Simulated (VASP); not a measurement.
# C5F in VASP: single point with PBE

Aim: the single point of C5F with PBE.

All numbers are computed with VASP 6.6.1; they aren't measurements. Logs are shortened: lines on timing, memory, paths and dates and some standing lists are left out, and cuts for length are marked.

## Step 1: The cell of the first run

The cell holds a slab with vacuum, 12 atoms: a = 2.525 Å, b = 2.525 Å, c = 25.284 Å, α = 90.00°, β = 90.00°, γ = 120.00°.

## Step 2: Single point, PBE

INCAR

```
  PREC = Accurate
  ENCUT = 1010
  EDIFF = 1E-6
  ISMEAR = 0
  SIGMA = 0.03
  LREAL = False
  LASPH = True
  NELM = 120
  ALGO = Normal
  ISIF = 2
  LWAVE = False
  LCHARG = False
  LDIPOL = True
  IDIPOL = 3
  DIPOL = 0.5 0.5 0.500
  GGA = PE
  NBANDS = 39
  GGA_COMPAT = False
  NELMDL = -8
```

KPOINTS

```
Automatic mesh
0
Gamma
  12 12 1
```

POSCAR

```
C5F
1.0
    2.5254914409      0.0000000290      0.0000000000
   -1.2627457456      2.1871397304      0.0000000000
    0.0000000000      0.0000000000     25.2837246976
C F
10 2
Direct
    1.0000000000      0.0000000000      0.3268800028
    0.6666666667      0.3333333333      0.3468775427
    0.6666666667      0.3333333333      0.4082477610
    0.3333333333      0.6666666667      0.4286427755
    0.3333333333      0.6666666667      0.4898047347
    0.0000000000      0.0000000000      0.5101972293
    0.0000000000      0.0000000000      0.5713592029
    0.6666666667      0.3333333333      0.5917542364
    0.6666666667      0.3333333333      0.6531244419
    0.3333333333      0.6666666667      0.6731219978
    0.3333333333      0.6666666667      0.7272870596
    1.0000000000      0.0000000000      0.2727149194
```

Potentials or basis: VASP PAW PBE potentials, release 64 (C_h, F_h).

Launch:

```
$ cat potpaw_PBE.64/C_h/POTCAR potpaw_PBE.64/F_h/POTCAR > POTCAR
$ mpirun -np 1 vasp_std > vasp.out
```

OUTCAR:

```text
PREC = Accurate
   ENCUT = 1010
   EDIFF = 1E-6
   ISMEAR = 0
   LREAL = False
   LASPH = True
   NELM = 120
   ISIF = 2
   GGA = PE
   NELMDL = -8

 ion  position               nearest neighbor table
   1  0.000  0.000  0.327-  12 1.37
   2  0.667  0.333  0.347-
   3  0.667  0.333  0.408-
   4  0.333  0.667  0.429-
   5  0.333  0.667  0.490-
   6  0.000  0.000  0.510-
   7  0.000  0.000  0.571-
   8  0.667  0.333  0.592-
   9  0.667  0.333  0.653-
  10  0.333  0.667  0.673-  11 1.37
  11  0.333  0.667  0.727-  10 1.37
  12  0.000  0.000  0.273-   1 1.37

  LATTYP: Found a hexagonal cell.
 ALAT       =     2.5254914409
 C/A-ratio  =    10.0114077950

  Lattice vectors:

 A1 = (   2.5254914409,   0.0000000290,   0.0000000000)
 A2 = (  -1.2627457456,   2.1871397304,   0.0000000000)
 A3 = (   0.0000000000,   0.0000000000,  25.2837246976)

Analysis of symmetry for initial positions (statically):
=====================================================================
 Subroutine PRICEL returns:
 Original cell was already a primitive cell.

 Routine SETGRP: Setting up the symmetry group for a
 hexagonal supercell.

 Subroutine GETGRP returns: Found 12 space group operations
 (whereof  6 operations were pure point group operations)
 out of a pool of 24 trial point group operations.

The static configuration has the point symmetry C_3v.
 The point group associated with its full space group is D_3d.

Analysis of symmetry for dynamics (positions and initial velocities):
=====================================================================
 Subroutine PRICEL returns:
 Original cell was already a primitive cell.

 Routine SETGRP: Setting up the symmetry group for a
 hexagonal supercell.

 Subroutine GETGRP returns: Found 12 space group operations
 (whereof  6 operations were pure point group operations)
 out of a pool of 24 trial point group operations.

The dynamic configuration has the point symmetry C_3v.
 The point group associated with its full space group is D_3d.

 Subroutine INISYM returns: Found 12 space group operations
 (whereof  6 operations are pure point group operations),
 and found     1 'primitive' translations

----------------------------------------------------------------------------------------
[... 121 lines left out ...]
   EFERMI =   0.00;   METHOD = LEGACY
   ISMEAR =     0;   SIGMA  =   0.03  broadening in eV -4-tet -1-fermi 0-gaus
   EFERMI_NEDOS =   21; number of points for ismear=-14 and -15
   IALGO  =     38    algorithm
   IMIX   =      4    mixing-type and parameters
     AMIX     =   0.40;   BMIX     =  1.00
     AMIX_MAG =   1.60;   BMIX_MAG =  1.00
  volume/ion in A,a.u.               =      11.64        78.54
  Fermi-wavevector in a.u.,A,eV,Ry     =   1.192664  2.253809 19.353585  1.422448
  Thomas-Fermi vector in A             =   2.328697
   LORBIT       =      0    0 simple, 1 ext, 2 COOP (PROOUT), +10 PAW based schemes
   GGA     = PE    functional components
   LHFCALC =     F    Hartree Fock is set to
   AEXX    =    0.0000 exact exchange contribution
   IVDW    =     0    specifies the selected vdW correction
   LEPSILON=     F    determine dielectric tensor
   LRPA    =     F    only Hartree local field effects (RPA)
 non-spin polarized calculation
 Gauss-broadening in eV      SIGMA  =   0.03
  energy-cutoff  :     1010.00
  volume of cell :      139.66
 maximum number of plane-waves:     10295
 NGX is ok and might be reduce to    28
   NGX = 13   NGY = 13   NGZ =131

 number of electron      54.0000002 magnetization

 dipolmoment           0.000000      0.000000     -0.000005 electrons x Angstroem

 Free energy of the ion-electron system (eV)
  ---------------------------------------------------
  ext. energy  EPLUGINS =         0.00000000
  ---------------------------------------------------
  free energy    TOTEN  =       -98.28059969 eV

  energy without entropy =      -98.28059969  energy(sigma->0) =      -98.28059969

 E-fermi :   1.0884     XC(G=0):  -7.1421

 val. band max:        0.9160510586   @ k =   0.0000   0.0000   0.0000
 cond. band min:       5.3643295610   @ k =   0.3333  -0.0000   0.0000
 fundamental gap:      4.4482785024
 Fermi energy:         1.0884029115

 k-point     1 :       0.0000    0.0000    0.0000
  band No.  band energies     occupation
      1     -24.5566      2.00000
      2     -24.5564      2.00000
      3     -20.3007      2.00000
      4     -19.4546      2.00000
      5     -18.1514      2.00000
      6     -16.5258      2.00000
[... 787 lines left out ...]
     38      13.2565      0.00000
     39      14.4102      0.00000

------------------------ aborting loop because EDIFF is reached ----------------------------------------

 vacuum level on the upper side and lower side of the slab       (xc-potential included)        -0.132        -0.132

  FORCE on cell =-STRESS in cart. coord.  units (eV):
  Direction    XX          YY          ZZ          XY          YZ          ZX
  --------------------------------------------------------------------------------------
  -------------------------------------------------------------------------------------
  Total        2.8179778      2.8179778      0.1763080     -0.0000000      0.0000000     -0.0000000
  in kB       32.3284339     32.3284339      2.0226425     -0.0000000      0.0000000     -0.0000000
  external PRESSURE =      22.2265034 kB  Pullay stress =       0.0000000 kB

 VOLUME and BASIS-vectors are now :
 -----------------------------------------------------------------------------
  energy-cutoff  :     1010.00
  volume of cell :      139.66
      direct lattice vectors                 reciprocal lattice vectors
     2.525491441  0.000000029  0.000000000     0.395962535  0.228609082  0.000000000
    -1.262745746  2.187139730  0.000000000    -0.000000005  0.457218156  0.000000000
     0.000000000  0.000000000 25.283724698     0.000000000  0.000000000  0.039551135

 POSITION                                       TOTAL-FORCE (eV/Angst)
 -----------------------------------------------------------------------------------
      0.00000      0.00000      8.26474         0.000000     -0.000000      0.064988
      1.26275      0.72905      8.77036         0.000000      0.000000      0.011576
      1.26275      0.72905     10.32202         0.000000      0.000000      0.001291
     -0.00000      1.45809     10.83769         0.000000      0.000000     -0.000483
     -0.00000      1.45809     12.38409         0.000000     -0.000000      0.000637
      0.00000      0.00000     12.89969        -0.000000      0.000000     -0.000637
      0.00000      0.00000     14.44609         0.000000     -0.000000      0.000483
      1.26275      0.72905     14.96175        -0.000000      0.000000     -0.001291
      1.26275      0.72905     16.51342         0.000000     -0.000000     -0.011576
     -0.00000      1.45809     17.01903        -0.000000      0.000000     -0.064988
     -0.00000      1.45809     18.38853        -0.000000     -0.000000      0.079605
      0.00000      0.00000      6.89525         0.000000      0.000000     -0.079605
 -----------------------------------------------------------------------------------
    total drift:                                0.000001     -0.000001     -0.000908

  FREE ENERGIE OF THE ION-ELECTRON SYSTEM (eV)
  ---------------------------------------------------
  free  energy   TOTEN  =       -98.2805996928 eV

  energy  without entropy=      -98.2805996928  energy(sigma->0) =      -98.28059969

 vacuum level on the upper side and lower side of the slab         8.667         8.667
```

OSZICAR:

```text
N       E                     dE             d eps       ncg     rms          rms(c)
DAV:   1     0.535255608373E+03    0.53526E+03   -0.39502E+04  1498   0.214E+03
DAV:   2    -0.248804388062E+02   -0.56014E+03   -0.52671E+03  2066   0.373E+02
DAV:   3    -0.989694811446E+02   -0.74089E+02   -0.73109E+02  1774   0.134E+02
[... 16 lines left out ...]
DAV:  20    -0.982805909986E+02   -0.64177E-05   -0.33381E-07  1460   0.243E-03    0.441E-04
DAV:  21    -0.982805952742E+02   -0.42756E-05   -0.77716E-08  1351   0.141E-03    0.380E-04
DAV:  22    -0.982805972639E+02   -0.19897E-05   -0.30342E-08  1388   0.905E-04    0.177E-04
DAV:  23    -0.982805988811E+02   -0.16172E-05   -0.37149E-08  1381   0.920E-04    0.175E-04
DAV:  24    -0.982805996928E+02   -0.81169E-06   -0.25452E-08  1329   0.817E-04
   1 F= -.98280600E+02 E0= -.98280600E+02  d E =-.108892E-17
```

Wall time 7.6 min (1 thread of Intel Xeon Platinum 8375C at 2.90GHz (Ice Lake), shared host); peak memory 0.59 GiB.

What came out:

```
Free energy            : -98.2806 eV
Largest force          : 0.080 eV/Å
Band gap on the k mesh : 4.45 eV (least direct gap 4.69 eV)
```

Forces in eV/Å, atoms in the order of the input:
```
C    0.000  0.000  0.065
C    0.000  0.000  0.012
C    0.000  0.000  0.001
C    0.000  0.000  0.000
C    0.000  0.000  0.001
C    0.000  0.000 -0.001
C    0.000  0.000  0.000
C    0.000  0.000 -0.001
C    0.000  0.000 -0.012
C    0.000  0.000 -0.065
F    0.000  0.000  0.080
F    0.000  0.000 -0.080
```
